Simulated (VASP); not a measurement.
# CoSbH4 (P4/mmm) in VASP: single point with PBE

Aim: the single point of CoSbH4 with PBE.

Everything below comes from runs of VASP 6.6.1. Logs are shortened: lines on timing, memory, paths and dates and some standing lists are left out, and cuts for length are marked.

### 1 The cell of the first run

The structure is tetragonal, space group P4/mmm (No. 123). Conventional cell: a = 3.805 Å, b = 3.805 Å, c = 3.473 Å, α = 90.00°, β = 90.00°, γ = 90.00°. Co (site symmetry 4/mmm) has 6 H at 1.74 to 1.90 Å within 2.3 Å. Sb (site symmetry 4/mmm) has 2 H at 1.74 Å within 2.3 Å. Within 2.7 Å of H (site symmetry mmm) lie 2 Co at 1.90 Å and 10 H at 1.90 to 2.69 Å and 4 Sb at 2.58 Å. Within 2.3 Å of H (site symmetry 4/mmm) lie 2 Co at 1.74 Å. H (site symmetry 4/mmm) has 2 Sb at 1.74 Å and 4 H at 1.90 Å within 2.3 Å.

The cell was generated, and may not be a known phase.

### 2 Single point, PBE, collinear spin, ferromagnetic start

INCAR

```
PREC = Accurate ; ENCUT = 600
EDIFF = 1E-6 ; ISMEAR = 0
SIGMA = 0.2 ; LREAL = F
LASPH = T ; NELM = 200
ALGO = Normal ; ISIF = 2
LWAVE = F ; LCHARG = F
ISPIN = 2 ; MAGMOM = 3 0 0 0 0 0
LORBIT = 11 ; LMAXMIX = 4
GGA = PE ; NBANDS = 22
GGA_COMPAT = F
```

KPOINTS

```
Automatic mesh
0
Gamma
  4 4 4
```

POSCAR

```
CoSbH4
1.0
    3.8053432699      0.0000000000      0.0000000000
    0.0000000000      3.8053432699      0.0000000000
    0.0000000000      0.0000000000      3.4732059509
Co Sb H
1 1 4
Direct
    0.5000000000      0.5000000000      0.5000000000
    0.0000000000      0.0000000000      0.0000000000
    0.5000000000      0.0000000000      0.5000000000
    0.0000000000      0.5000000000      0.5000000000
    0.5000000000      0.5000000000      0.0000000000
    0.0000000000      0.0000000000      0.5000000000
```

Potentials or basis: VASP PAW PBE potentials, release 64 (Co, Sb, H).

Launch:

```
cat potpaw_PBE.64/Co/POTCAR potpaw_PBE.64/Sb/POTCAR potpaw_PBE.64/H/POTCAR > POTCAR
mpirun -np 1 vasp_std > vasp.out
```

OUTCAR:

```text
PREC = Accurate
   ENCUT = 600
   EDIFF = 1E-6
   ISMEAR = 0
   LREAL = F
   LASPH = T
   NELM = 200
   ISIF = 2
   ISPIN = 2
   LORBIT = 11
   GGA = PE

 ion  position               nearest neighbor table
   1  0.500  0.500  0.500-   5 1.74   5 1.74   3 1.90   4 1.90   3 1.90   4 1.90   2 3.20   2 3.20
                             2 3.20   2 3.20   2 3.20   2 3.20   2 3.20   2 3.20
   2  0.000  0.000  0.000-   6 1.74   6 1.74   1 3.20   1 3.20   1 3.20   1 3.20   1 3.20   1 3.20
                             1 3.20   1 3.20
   3  0.500  0.000  0.500-   1 1.90   1 1.90
   4  0.000  0.500  0.500-   1 1.90   1 1.90
   5  0.500  0.500  0.000-   1 1.74   1 1.74
   6  0.000  0.000  0.500-   2 1.74   2 1.74

  LATTYP: Found a simple tetragonal cell.
 ALAT       =     3.8053432699
 C/A-ratio  =     0.9127181714

  Lattice vectors:

 A1 = (   3.8053432699,   0.0000000000,   0.0000000000)
 A2 = (   0.0000000000,   3.8053432699,   0.0000000000)
 A3 = (   0.0000000000,   0.0000000000,   3.4732059509)

Analysis of symmetry for initial positions (statically):
=====================================================================
 Subroutine PRICEL returns:
 Original cell was already a primitive cell.

 Routine SETGRP: Setting up the symmetry group for a
 simple tetragonal supercell.

 Subroutine GETGRP returns: Found 16 space group operations
 (whereof 16 operations were pure point group operations)
 out of a pool of 16 trial point group operations.

The static configuration has the point symmetry D_4h.

Analysis of symmetry for dynamics (positions and initial velocities):
=====================================================================
 Subroutine PRICEL returns:
 Original cell was already a primitive cell.

 Routine SETGRP: Setting up the symmetry group for a
 simple tetragonal supercell.

 Subroutine GETGRP returns: Found 16 space group operations
 (whereof 16 operations were pure point group operations)
 out of a pool of 16 trial point group operations.

The dynamic configuration has the point symmetry D_4h.

Analysis of structural, dynamic, and magnetic symmetry:
=====================================================================
 Subroutine PRICEL returns:
 Original cell was already a primitive cell.

 Routine SETGRP: Setting up the symmetry group for a
 simple tetragonal supercell.

 Subroutine GETGRP returns: Found 16 space group operations
 (whereof 16 operations were pure point group operations)
 out of a pool of 16 trial point group operations.

The overall configuration has the point symmetry D_4h.

 Subroutine INISYM returns: Found 16 space group operations
 (whereof 16 operations are pure point group operations),
 and found     1 'primitive' translations

----------------------------------------------------------------------------------------

                                     Primitive cell

  volume of cell :      50.2942

  direct lattice vectors                    reciprocal lattice vectors
     3.805343270  0.000000000  0.000000000     0.262788382  0.000000000  0.000000000
     0.000000000  3.805343270  0.000000000     0.000000000  0.262788382  0.000000000
     0.000000000  0.000000000  3.473205951     0.000000000  0.000000000  0.287918429

  length of vectors
     3.805343270  3.805343270  3.473205951     0.262788382  0.262788382  0.287918429

  position of ions in fractional coordinates (direct lattice)
     0.500000000  0.500000000  0.500000000
     0.000000000  0.000000000  0.000000000
     0.500000000  0.000000000  0.500000000
     0.000000000  0.500000000  0.500000000
     0.500000000  0.500000000  0.000000000
     0.000000000  0.000000000  0.500000000

  ion indices of the primitive-cell ions
   primitive index   ion index
                 1           1
                 2           2
                 3           3
                 4           4
                 5           5
                 6           6

----------------------------------------------------------------------------------------

 KPOINTS: Automatic mesh

Automatic generation of k-mesh.
 Grid dimensions read from file:
 generate k-points for:    4    4    4

 Generating k-lattice:

  Cartesian coordinates                     Fractional coordinates (reciprocal lattice)
     0.065697095  0.000000000  0.000000000     0.250000000  0.000000000  0.000000000
     0.000000000  0.065697095  0.000000000     0.000000000  0.250000000  0.000000000
     0.000000000  0.000000000  0.071979607     0.000000000  0.000000000  0.250000000

  Length of vectors
     0.065697095  0.065697095  0.071979607

  Shift w.r.t. Gamma in fractional coordinates (k-lattice)
     0.000000000  0.000000000  0.000000000

 Subroutine IBZKPT returns following result:
 ===========================================

 Found     18 irreducible k-points:

 Following reciprocal coordinates:
            Coordinates               Weight
  0.000000  0.000000  0.000000      1.000000
  0.250000  0.000000  0.000000      4.000000
  0.500000  0.000000  0.000000      2.000000
  0.250000  0.250000  0.000000      4.000000
  0.500000  0.250000  0.000000      4.000000
  0.500000  0.500000  0.000000      1.000000
[... 10 lines left out ...]
  0.500000  0.250000  0.500000      4.000000
  0.500000  0.500000  0.500000      1.000000
   k-points           NKPTS =     18   k-points in BZ     NKDIM =     18   number of bands    NBANDS=     22
   number of dos      NEDOS =    301   number of ions     NIONS =      6
   total plane-waves  NPLWV =  25200
   dimension x,y,z NGX =    30 NGY =   30 NGZ =   28
   dimension x,y,z NGXF=    60 NGYF=   60 NGZF=   56
   ions per type =               1   1   4
   NGX,Y,Z   is equivalent  to a cutoff of  13.11, 13.11, 13.40 a.u.
   NGXF,Y,Z  is equivalent  to a cutoff of  26.21, 26.21, 26.80 a.u.
 SYSTEM =  unknown system
   PREC   = accura    normal or accurate (medium, high low for compatibility)
   ISTART =      0    job   : 0-new  1-cont  2-samecut
   ICHARG =      2    charge: 1-file 2-atom 10-const
   ISPIN  =      2    spin polarized calculation?
   LNONCOLLINEAR =      F non collinear calculations
   LSORBIT =      F    spin-orbit coupling
   LASPH  =      T    aspherical Exc in radial PAW
   ENCUT  =  600.0 eV  44.10 Ry    6.64 a.u.   7.60  7.60  6.94*2*pi/ulx,y,z
   NELM   =    200;   NELMIN=  2; NELMDL= -5     # of ELM steps
   EDIFF  = 0.1E-05   stopping-criterion for ELM
   LREAL  =      F    real-space projection
   EDIFFG = 0.1E-04   stopping-criterion for IOM
   NSW    =      0    number of steps for IOM
   IBRION =     -1    ionic relax: 0-MD 1-quasi-New 2-CG
   NFREE  =      0    steps in history (QN), initial steepest desc. (CG)
   ISIF   =      2    stress and relaxation
   ISYM   =      2    0-nonsym 1-usesym 2-fastsym
   POTIM  = 0.5000    time-step for ionic-motion
   TEBEG  =    0.0;   TEEND  =   0.0 temperature during run
   PSTRESS=    0.0 pullay stress
   NELECT =      18.0000    total number of electrons
   NUPDOWN=      -1.0000    fix difference up-down
   EMIN   =  10.00;   EMAX   =-10.00  energy-range for DOS
   EFERMI =   0.00;   METHOD = LEGACY
   ISMEAR =     0;   SIGMA  =   0.20  broadening in eV -4-tet -1-fermi 0-gaus
   EFERMI_NEDOS =   21; number of points for ismear=-14 and -15
   IALGO  =     38    algorithm
   IMIX   =      4    mixing-type and parameters
     AMIX     =   0.40;   BMIX     =  1.00
     AMIX_MAG =   1.60;   BMIX_MAG =  1.00
  volume/ion in A,a.u.               =       8.38        56.57
  Fermi-wavevector in a.u.,A,eV,Ry     =   1.162321  2.196469 18.381351  1.350991
  Thomas-Fermi vector in A             =   2.298884
   LORBIT       =     11    0 simple, 1 ext, 2 COOP (PROOUT), +10 PAW based schemes
   GGA     = PE    functional components
   LHFCALC =     F    Hartree Fock is set to
   AEXX    =    0.0000 exact exchange contribution
   IVDW    =     0    specifies the selected vdW correction
   LEPSILON=     F    determine dielectric tensor
   LRPA    =     F    only Hartree local field effects (RPA)
 spin polarized calculation
 Gauss-broadening in eV      SIGMA  =   0.20
  energy-cutoff  :      600.00
  volume of cell :       50.29
 maximum number of plane-waves:      1704
   NGX = 15   NGY = 15   NGZ = 13

 number of electron      18.0000001 magnetization       0.0013979

 number of electron      18.0000001 magnetization      -0.0005393

 Free energy of the ion-electron system (eV)
  ---------------------------------------------------
  ext. energy  EPLUGINS =         0.00000000
  ---------------------------------------------------
  free energy    TOTEN  =       -20.28042551 eV

  energy without entropy =      -20.22734411  energy(sigma->0) =      -20.25388481

 E-fermi :   7.5811     XC(G=0): -10.9998

 val. band max:        7.5617558729   @ k =   0.2500   0.0000   0.2500
 cond. band min:       7.6033011721   @ k =   0.2500   0.0000   0.0000
 fundamental gap:      0.0415452993
 Fermi energy:         7.5811275663

 spin component 1

 k-point     1 :       0.0000    0.0000    0.0000
  band No.  band energies     occupation
      1      -6.4523      1.00000
      2       1.7472      1.00000
      3       2.9452      1.00000
      4       4.5260      1.00000
      5       5.9959      1.00000
      6       5.9959      1.00000
[... 13 lines left out ...]
     20      19.2658      0.00000
     21      20.3058      0.00000

 k-point     2 :       0.2500    0.0000    0.0000
  band No.  band energies     occupation
      1      -5.9802      1.00000
      2       0.2321      1.00000
      3       2.6384      1.00000
      4       4.4086      1.00000
      5       5.5725      1.00000
      6       6.0770      1.00000
[... 13 lines left out ...]
     20      20.5321      0.00000
     21      22.0820      0.00000
[... 342 lines left out ...]
      4       2.2024      1.00000
      5       4.2422      1.00000
      6       5.0488      1.00000
[... 13 lines left out ...]
     20      22.3915      0.00000
     21      22.6238      0.00000

 k-point    18 :       0.5000    0.5000    0.5000
  band No.  band energies     occupation
      1      -1.4553      1.00000
      2      -0.9729      1.00000
      3       2.9742      1.00000
      4       3.0171      1.00000
      5       3.0171      1.00000
      6       3.5480      1.00000
[... 13 lines left out ...]
     20      23.4112      0.00000
     21      23.4112      0.00000
 Fermi energy:         7.5811275663

 spin component 2

 k-point     1 :       0.0000    0.0000    0.0000
  band No.  band energies     occupation
      1      -6.4523      1.00000
      2       1.7471      1.00000
      3       2.9449      1.00000
      4       4.5258      1.00000
      5       5.9959      1.00000
      6       5.9959      1.00000
[... 13 lines left out ...]
     20      19.2658      0.00000
     21      20.3057      0.00000

 k-point     2 :       0.2500    0.0000    0.0000
  band No.  band energies     occupation
      1      -5.9802      1.00000
      2       0.2321      1.00000
      3       2.6381      1.00000
      4       4.4084      1.00000
      5       5.5723      1.00000
      6       6.0767      1.00000
[... 13 lines left out ...]
     20      20.5321      0.00000
     21      22.0820      0.00000
[... 342 lines left out ...]
      4       2.2023      1.00000
      5       4.2422      1.00000
      6       5.0487      1.00000
[... 13 lines left out ...]
     20      22.3914      0.00000
     21      22.6238      0.00000

 k-point    18 :       0.5000    0.5000    0.5000
  band No.  band energies     occupation
      1      -1.4553      1.00000
      2      -0.9730      1.00000
      3       2.9742      1.00000
      4       3.0170      1.00000
      5       3.0170      1.00000
      6       3.5479      1.00000
[... 13 lines left out ...]
     20      23.4111      0.00000
     21      23.4111      0.00000
 [bands above 21 left out]

------------------------ aborting loop because EDIFF is reached ----------------------------------------

  FORCE on cell =-STRESS in cart. coord.  units (eV):
  Direction    XX          YY          ZZ          XY          YZ          ZX
  --------------------------------------------------------------------------------------
  -------------------------------------------------------------------------------------
  Total       -0.0270314     -0.0270314      0.1739173      0.0000000      0.0000000     -0.0000000
  in kB       -0.8611151     -0.8611151      5.5403250      0.0000000      0.0000000     -0.0000000
  external PRESSURE =       1.2726982 kB  Pullay stress =       0.0000000 kB

 VOLUME and BASIS-vectors are now :
 -----------------------------------------------------------------------------
  energy-cutoff  :      600.00
  volume of cell :       50.29
      direct lattice vectors                 reciprocal lattice vectors
     3.805343270  0.000000000  0.000000000     0.262788382  0.000000000  0.000000000
     0.000000000  3.805343270  0.000000000     0.000000000  0.262788382  0.000000000
     0.000000000  0.000000000  3.473205951     0.000000000  0.000000000  0.287918429

 POSITION                                       TOTAL-FORCE (eV/Angst)
 -----------------------------------------------------------------------------------
      1.90267      1.90267      1.73660         0.000000      0.000000      0.000000
      0.00000      0.00000      0.00000         0.000000      0.000000      0.000000
      1.90267      0.00000      1.73660         0.000000      0.000000      0.000000
      0.00000      1.90267      1.73660         0.000000      0.000000      0.000000
      1.90267      1.90267      0.00000         0.000000      0.000000      0.000000
      0.00000      0.00000      1.73660         0.000000      0.000000      0.000000
 -----------------------------------------------------------------------------------
    total drift:                                0.000000      0.000000      0.000000

  FREE ENERGIE OF THE ION-ELECTRON SYSTEM (eV)
  ---------------------------------------------------
  free  energy   TOTEN  =       -20.2804255087 eV

  energy  without entropy=      -20.2273441078  energy(sigma->0) =      -20.25388481

 total charge

# of ion       s       p       d       tot
------------------------------------------
    1        0.366   0.344   7.418   8.128
    2        1.248   1.011   0.076   2.336
    3        0.482   0.015   0.000   0.497
    4        0.482   0.015   0.000   0.497
    5        0.495   0.019   0.000   0.514
    6        0.554   0.034   0.000   0.588
--------------------------------------------------
tot          3.628   1.437   7.494  12.559

 magnetization (x)

# of ion       s       p       d       tot
------------------------------------------
    1       -0.000  -0.000  -0.000  -0.000
    2        0.000   0.000  -0.000   0.000
    3       -0.000  -0.000   0.000  -0.000
    4       -0.000  -0.000   0.000  -0.000
    5       -0.000  -0.000   0.000  -0.000
    6       -0.000  -0.000   0.000  -0.000
--------------------------------------------------
tot         -0.000  -0.000  -0.000  -0.000
```

Run time: 1.7 min. Hardware: 1 thread of Intel Xeon (Emerald Rapids), shared host; peak memory 0.21 GiB.

What came out:

```yaml
Free_energy: -20.2804 eV
Pressure: 0.1 GPa
Band_gap_on_the_k_mesh: zero (filled and empty bands overlap)
Net_moment: 0.00 μB per cell
Valence_electrons_inside_the_program's_atomic_spheres: Co 8.13; Sb 2.34; H 0.50, 0.51, 0.59 (each value once)
```

Stress tensor (GPa, compression positive):
```
-0.09  0.00  0.00
 0.00 -0.09  0.00
 0.00  0.00  0.55
```

Caveat: the k points lie up to 0.45 Å⁻¹ apart, too coarse for converged energies and pressures of a metal; the moments typed at the start vanished in this run; spin-orbit coupling is left out, which moves the levels of the heavy elements.

The gap in the log of VASP goes by the Fermi energy; the results here count the filled bands.